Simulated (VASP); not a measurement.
# Si5Mo2 in VASP: notebook, part 2 of 2

VASP 6.6.1. Earlier steps stand in the parts before.

### 4 Single point, PBE

This run uses another cell than the first one, of 13.97 Å³/atom.

INCAR reads:

```
PREC     = Accurate       # precision mode
ENCUT    = 500            # plane-wave cutoff, eV
EDIFF    = 1E-6           # SCF threshold, eV
ISMEAR   = 0              # smearing method
SIGMA    = 0.2            # smearing width, eV
LREAL    = False          # projectors in reciprocal space
LASPH    = True           # aspherical terms in the spheres
NELM     = 120            # most SCF steps
ALGO     = Normal         # electronic algorithm
ISIF     = 2              # what is computed and relaxed
LWAVE    = False          # write WAVECAR
LCHARG   = True           # write CHGCAR
GGA      = PE             # functional
LELF     = True           # ELF
LVHAR    = True         
NBANDS   = 33             # bands
GGA_COMPAT= False
```

KPOINTS reads:

```
Automatic mesh
0
Gamma
  4 4 3
```

POSCAR reads:

```
Si5Mo2
1.0
    4.9740129650      0.0000000000      0.0000000000
   -2.4870064825      4.3076215865      0.0000000000
    0.0000000000      0.0000000000      4.5654943126
Si Mo
5 2
Direct
    0.0000000000      0.0000000000      0.2586771380
    0.0000000000      0.0000000000      0.7413228620
    0.5000000000      0.0000000000      0.0000000000
    0.0000000000      0.5000000000      0.0000000000
    0.5000000000      0.5000000000      0.0000000000
    0.3333333333      0.6666666667      0.4995522534
    0.6666666667      0.3333333333      0.5004477466
```

Launch:

```console
$ cat potpaw_PBE.64/Si/POTCAR potpaw_PBE.64/Mo_sv/POTCAR > POTCAR
$ mpirun -np 1 vasp_std > vasp.out
```

Wall time 25 s (1 thread of Intel Xeon 8481C, shared host); peak memory 0.2 GiB.

The run converged. Its results:

- Free energy: -46.8455 eV
- Pressure: 0.0 GPa
- Largest force: 0.007 eV/Å
- Band gap on the k mesh: zero (bands 24 and 25 overlap by 0.78 eV)

Forces on the atoms (eV/Å):
```
Si   0.000  0.000 -0.007
Si   0.000  0.000  0.007
Si   0.000  0.000  0.000
Si   0.000  0.000  0.000
Si   0.000  0.000  0.000
Mo   0.000  0.000  0.002
Mo   0.000  0.000 -0.002
```

Stress tensor (GPa, compression positive):
```
-0.01  0.00  0.00
 0.00 -0.01  0.00
 0.00  0.00  0.11
```

Levels at points of the mesh, in eV from the Fermi level:
```tsv
k point	band 21	band 22	band 23	band 24	band 25	band 26	band 27	band 28
(0.00, 0.00, 0.00)	-1.82	-1.19	-1.19	-0.95	-0.69	-0.69	1.04	2.79
(0.50, 0.00, 0.00)	-1.02	-0.80	-0.33	-0.03	0.71	1.12	1.36	1.45
```

Caveat: the k points lie up to 0.46 Å⁻¹ apart, too coarse for converged energies and pressures of a metal.

### 5 Single point, PBE

This run uses another cell than the first one, of 15.63 Å³/atom.

INCAR reads:

```
PREC = Accurate
ENCUT = 500
EDIFF = 1E-6
ISMEAR = 0
SIGMA = 0.2
LREAL = False
LASPH = True
NELM = 120
ALGO = Normal
ISIF = 2
LWAVE = False
LCHARG = True
GGA = PE
LELF = True
LVHAR = True
NBANDS = 33
GGA_COMPAT = False
```

KPOINTS is that of step 4.

POSCAR reads:

```
Si5Mo2
1.0
    4.8698427878     -0.0000000030      0.0000000000
   -2.4349213913      4.2174075681      0.0000000000
    0.0000000000      0.0000000000      5.3280365576
Si Mo
5 2
Direct
    0.3333333333      0.6666666667      0.5000000000
    0.6666666667      0.3333333333      0.5000000000
    0.5000000000      0.0000000000      0.0000000000
    0.0000000000      0.5000000000      0.0000000000
    0.5000000000      0.5000000000      0.0000000000
    0.0000000000      0.0000000000      0.0000000000
    0.0000000000      0.0000000000      0.5000000000
```

Potentials or basis: VASP PAW PBE potentials, release 64 (Si, Mo_sv).

Launch:

```console
$ cat potpaw_PBE.64/Si/POTCAR potpaw_PBE.64/Mo_sv/POTCAR > POTCAR
$ mpirun -np 1 vasp_std > vasp.out
```

OUTCAR:

```text
PREC = Accurate
   ENCUT = 500
   EDIFF = 1E-6
   ISMEAR = 0
   LREAL = False
   LASPH = True
   NELM = 120
   ISIF = 2
   GGA = PE

 ion  position               nearest neighbor table
   1  0.333  0.667  0.500-   2 2.81   7 2.81   2 2.81   7 2.81   7 2.81   2 2.81   3 3.01   3 3.01
                             4 3.01   4 3.01   5 3.01   5 3.01
   2  0.667  0.333  0.500-   1 2.81   7 2.81   1 2.81   7 2.81   7 2.81   1 2.81   3 3.01   3 3.01
                             4 3.01   4 3.01   5 3.01   5 3.01
   3  0.500  0.000  0.000-   5 2.43   5 2.43   4 2.43   4 2.43   6 2.43   6 2.43   2 3.01   2 3.01
                             1 3.01   1 3.01
[... 488 lines left out ...]
  in kB        2.8950725      2.8950725      0.3654340      0.0000000     -0.0000000      0.0000000
  external PRESSURE =       2.0518597 kB  Pullay stress =       0.0000000 kB

 VOLUME and BASIS-vectors are now :
 -----------------------------------------------------------------------------
  energy-cutoff  :      500.00
  volume of cell :      109.43
      direct lattice vectors                 reciprocal lattice vectors
     4.869842788 -0.000000003  0.000000000     0.205345438  0.118556244  0.000000000
    -2.434921391  4.217407568  0.000000000     0.000000000  0.237112488  0.000000000
     0.000000000  0.000000000  5.328036558     0.000000000  0.000000000  0.187686400

 POSITION                                       TOTAL-FORCE (eV/Angst)
 -----------------------------------------------------------------------------------
      0.00000      2.81161      2.66402         0.000000     -0.000000      0.000000
      2.43492      1.40580      2.66402        -0.000000      0.000000     -0.000000
      2.43492     -0.00000      0.00000         0.000000     -0.000000     -0.000000
     -1.21746      2.10870      0.00000        -0.000000     -0.000000     -0.000000
      1.21746      2.10870      0.00000         0.000000     -0.000000     -0.000000
      0.00000      0.00000      0.00000        -0.000000     -0.000000     -0.000000
      0.00000      0.00000      2.66402         0.000000     -0.000000     -0.000000
 -----------------------------------------------------------------------------------
    total drift:                               -0.000000     -0.000000      0.000000

  FREE ENERGIE OF THE ION-ELECTRON SYSTEM (eV)
  ---------------------------------------------------
  free  energy   TOTEN  =       -45.2234530835 eV

  energy  without entropy=      -45.1195094257  energy(sigma->0) =      -45.17148125
```

stdout:

```text
POSCAR found type information on POSCAR SiMo
 POSCAR found :  2 types and       7 ions
 scaLAPACK will be used
 LDA part: xc-table for (Slater+PW92), standard interpolation
 POSCAR, INCAR and KPOINTS ok, starting setup
 FFT: planning ... GRIDC
 FFT: planning ... GRID_SOFT
 FFT: planning ... GRID
 WAVECAR not read
 entering main loop
```

Run time: 30 s. Hardware: 1 thread of Intel Xeon 8481C, shared host; peak memory 0.21 GiB.

What came out:

* Free energy: -45.2235 eV
* Pressure: 0.2 GPa
* Band gap on the k mesh: zero (bands 24 and 25 overlap by 0.40 eV)

Stress tensor (GPa, compression positive):
```
0.29 0.00 0.00
0.00 0.29 0.00
0.00 0.00 0.04
```

Caveat: the k points lie up to 0.39 Å⁻¹ apart.

### 6 Single point, PBE

This run uses another cell than the first one, of 17.63 Å³/atom.

INCAR reads:

```
ALGO = Normal
EDIFF = 1E-6
ENCUT = 500
GGA = PE
GGA_COMPAT = False
ISIF = 2
ISMEAR = 0
LASPH = True
LCHARG = True
LELF = True
LREAL = False
LVHAR = True
LWAVE = False
NBANDS = 33
NELM = 120
PREC = Accurate
SIGMA = 0.2
```

KPOINTS reads:

```
k-points
0
Gamma
  4 4 3
```

POSCAR reads:

```
Si5Mo2
1.0
    4.1961503413      0.0000000000      0.0000000000
   -2.0980751706      3.6339727937      0.0000000000
    0.0000000000      0.0000000000      8.0913385075
Si Mo
5 2
Direct
    0.3333333333      0.6666666667      0.8217303888
    0.3333333333      0.6666666667      0.1782696112
    0.6666666667      0.3333333333      0.1782696112
    0.6666666667      0.3333333333      0.8217303888
    0.0000000000      0.0000000000      0.0000000000
    0.3333333333      0.6666666667      0.5000000000
    0.6666666667      0.3333333333      0.5000000000
```

Potentials or basis: VASP PAW PBE potentials, release 64 (Si, Mo_sv).

Launch:

```console
$ cat potpaw_PBE.64/Si/POTCAR potpaw_PBE.64/Mo_sv/POTCAR > POTCAR
$ mpirun -np 1 vasp_std > vasp.out
```

OUTCAR:

```text
EDIFF = 1E-6
   ENCUT = 500
   GGA = PE
   ISIF = 2
   ISMEAR = 0
   LASPH = True
   LREAL = False
   NELM = 120
   PREC = Accurate

 ion  position               nearest neighbor table
   1  0.333  0.667  0.822-   4 2.42   4 2.42   4 2.42   6 2.60   5 2.82   5 2.82   5 2.82   2 2.88

   2  0.333  0.667  0.178-   3 2.42   3 2.42   3 2.42   6 2.60   5 2.82   5 2.82   5 2.82   1 2.88

[... 487 lines left out ...]
  -------------------------------------------------------------------------------------
  Total        0.2607595      0.2607595      0.5692165      0.0000000     -0.0000000      0.0000000
  in kB        3.3860833      3.3860833      7.3915409      0.0000000     -0.0000000      0.0000000
  external PRESSURE =       4.7212358 kB  Pullay stress =       0.0000000 kB

 VOLUME and BASIS-vectors are now :
 -----------------------------------------------------------------------------
  energy-cutoff  :      500.00
  volume of cell :      123.38
      direct lattice vectors                 reciprocal lattice vectors
     4.196150341  0.000000000  0.000000000     0.238313673  0.137590463  0.000000000
    -2.098075171  3.633972794  0.000000000     0.000000000  0.275180926  0.000000000
     0.000000000  0.000000000  8.091338507     0.000000000  0.000000000  0.123588946

 POSITION                                       TOTAL-FORCE (eV/Angst)
 -----------------------------------------------------------------------------------
     -0.00000      2.42265      6.64890        -0.000000      0.000000     -0.014584
     -0.00000      2.42265      1.44244        -0.000000      0.000000      0.014584
      2.09808      1.21132      1.44244        -0.000000     -0.000000      0.014584
      2.09808      1.21132      6.64890        -0.000000      0.000000     -0.014584
      0.00000      0.00000      0.00000        -0.000000      0.000000      0.000000
     -0.00000      2.42265      4.04567         0.000000     -0.000000      0.000000
      2.09808      1.21132      4.04567        -0.000000      0.000000      0.000000
 -----------------------------------------------------------------------------------
    total drift:                               -0.000000      0.000000     -0.000000

  FREE ENERGIE OF THE ION-ELECTRON SYSTEM (eV)
  ---------------------------------------------------
  free  energy   TOTEN  =       -44.1215281128 eV

  energy  without entropy=      -44.0546068599  energy(sigma->0) =      -44.08806749
```

It took 37 s on 1 thread of Intel Xeon 8481C, shared host; peak memory 0.23 GiB.

What came out:

- Free energy: -44.1215 eV
- Pressure: 0.5 GPa
- Largest force: 0.015 eV/Å
- Band gap on the k mesh: zero (bands 24 and 25 overlap by 0.86 eV)

Forces in eV/Å, atoms in the order of the input:
```
Si   0.000  0.000 -0.015
Si   0.000  0.000  0.015
Si   0.000  0.000  0.015
Si   0.000  0.000 -0.015
Si   0.000  0.000  0.000
Mo   0.000  0.000  0.000
Mo   0.000  0.000  0.000
```

Caveat: the k points lie up to 0.43 Å⁻¹ apart, too coarse for converged energies and pressures of a metal.

### 7 Summary

| cell | k mesh | smearing | gap on the mesh (eV) | pressure (GPa) | largest force (eV/Å) |
| --- | --- | --- | --- | --- | --- |
| a = 5.021, b = 5.021, c = 4.494 Å, angles 90.0, 90.0, 120.0°, 7 atoms, atomic positions A | 6 × 6 × 4 | gaussian 0.1 eV | none | 0.0 | 0.03 |
| a = 4.974, b = 4.974, c = 4.565 Å, angles 90.0, 90.0, 120.0°, 7 atoms, atomic positions B | 6 × 6 × 4 | gaussian 0.1 eV | none | -0.3 | 0.46 |
| a = 4.974, b = 4.974, c = 4.565 Å, angles 90.0, 90.0, 120.0°, 7 atoms, atomic positions C | 4 × 4 × 3 | gaussian 0.2 eV | none | 0.0 | 0.01 |
| a = 4.870, b = 4.870, c = 5.328 Å, angles 90.0, 90.0, 120.0°, 7 atoms, atomic positions D | 4 × 4 × 3 | gaussian 0.2 eV | none | 0.2 | - |
| a = 4.196, b = 4.196, c = 8.091 Å, angles 90.0, 90.0, 120.0°, 7 atoms, atomic positions E | 4 × 4 × 3 | gaussian 0.2 eV | none | 0.5 | 0.01 |

Alike in all rows: task single point; level PBE; potentials or basis VASP PAW PBE potentials, release 64 (Si, Mo_sv); no spin polarisation; cutoff (eV) 500.

Caveats: some runs use coarse meshes.

Absolute energies hang on the potentials; compare differences alone.
